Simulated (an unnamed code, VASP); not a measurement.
**TaN: VASP beside the unnamed code**

Contents of INCAR:

```
SYSTEM = TaN
ALGO = Normal
EDIFF = 1E-8
ENCUT = 520
GGA = PE
ISIF = 2
ISMEAR = -1
ISPIN = 2
LASPH = .True.
LCHARG = .False.
LEFG = .True.
LMAXMIX = 4
LORBIT = 11
LREAL = .False.
LWAVE = .False.
MAGMOM = 2 2 2 0 0 0
NBANDS = 37
NELM = 150
PREC = Accurate
SIGMA = 0.02
```

KPOINTS

```
k-points
0
Gamma
  7 7 10
  0 0 0
```

File POSCAR:

```
TaN
1.0
    5.1960008669      0.0000000000      0.0000000000
   -2.5980004334      4.4998687488      0.0000000000
    0.0000000000      0.0000000000      2.9110000000
Ta N
3 3
Direct
    0.3333333333      0.6666666667      0.5000000000
    0.6666666667      0.3333333333      0.5000000000
    0.0000000000      0.0000000000      0.0000000000
    0.3928500000      0.0000000000      0.0000000000
    0.6071500000      0.6071500000      0.0000000000
    0.0000000000      0.3928500000      0.0000000000
```

Input for the unnamed code:

```yaml
crystal:
  lattice:
    - [5.1960008669, 0.0, 0.0]
    - [-2.5980004334, 4.4998687488, 0.0]
    - [0.0, 0.0, 2.911]
  atoms:
    - { symbol: Ta, position: [0.3333333333, 0.6666666667, 0.5], spin: 2.0 }
    - { symbol: Ta, position: [0.6666666667, 0.3333333333, 0.5], spin: 2.0 }
    - { symbol: Ta, position: [0.0, 0.0, 0.0], spin: 2.0 }
    - { symbol: "N", position: [0.39285, 0.0, 0.0] }
    - { symbol: "N", position: [0.60715, 0.60715, 0.0] }
    - { symbol: "N", position: [0.0, 0.39285, 0.0] }
magnetization:
  spin_polarized: true
kpoints:
  mp_grid: { grid: [7, 7, 10] }
scf:
  occupations: { method: fermi_dirac, width: 0.02 }
hamiltonian:
  xc: pbe
  pseudopotentials: { kind: paw }
output:
  forces: true
  stress: true
  populations: true
  efg:
    quadrupole_moments_barn: { Ta: 3.17, "N": 0.02044 }
    contact_densities: true
  write_density: true
  write_potential: true
  elf: true
  volumetric_format: npy
```

Alike in both runs: task electric field gradients; functional PBE; k mesh 7 × 7 × 10; occupations fermi-dirac, width 0.02 eV; collinear spin.

```csv
,VASP,unnamed code
version,VASP 6.6.1,unnamed code
potentials or method,"VASP PAW PBE potentials, release 64 (Ta_pv, N)","plane-wave PAW, scalar-relativistic"
plane-wave cutoff (eV),520,420
valence electrons in the cell,48,54
```

VASP gave:

* pressure (GPa): 5.7
* traceless stress, the component that is largest in VASP (GPa): -0.57
* rms of the force components (eV/Å): 0.022
* net moment per atom (μB): 0.00
* size of Vzz on the site where it differs most (V/Å²): 178.1

Question: Estimate the unnamed code's values.

Answer: Pressure (GPa): 5.0; traceless stress, the component that is largest in VASP (GPa): -0.50; rms of the force components (eV/Å): 0.018; net moment per atom (μB): 0.00; size of Vzz on the site where it differs most (V/Å²): 137.7.

Atom by atom the forces differ by 0.003 eV/Å (rms over components). VASP's potentials hold 48 valence electrons a cell and the unnamed code's 54, so a difference there can come from the potentials and not from the codes. The unnamed code's warnings: seeded moment not kept.

Spin-orbit coupling is off throughout.

Time and hardware:

|  | VASP | unnamed code |
| --- | --- | --- |
| wall time | not given | 23 s |
| run on | 1 core | 1 thread |
| processor | Intel Xeon 6975P-C (Granite Rapids) | AMD EPYC 9R14 (Zen 4) |
| launch command | `mpirun -np 1 vasp_std > vasp.out` | `dft run input.yaml --threads 1 --pin off --max-ram 3072MiB --backend cpu --events-out ev --progress --plain --runs-dir out` |

Each time is that of a single run on a shared host, so it is rough. A time includes anything else that the run computed. The unnamed code was a development build.
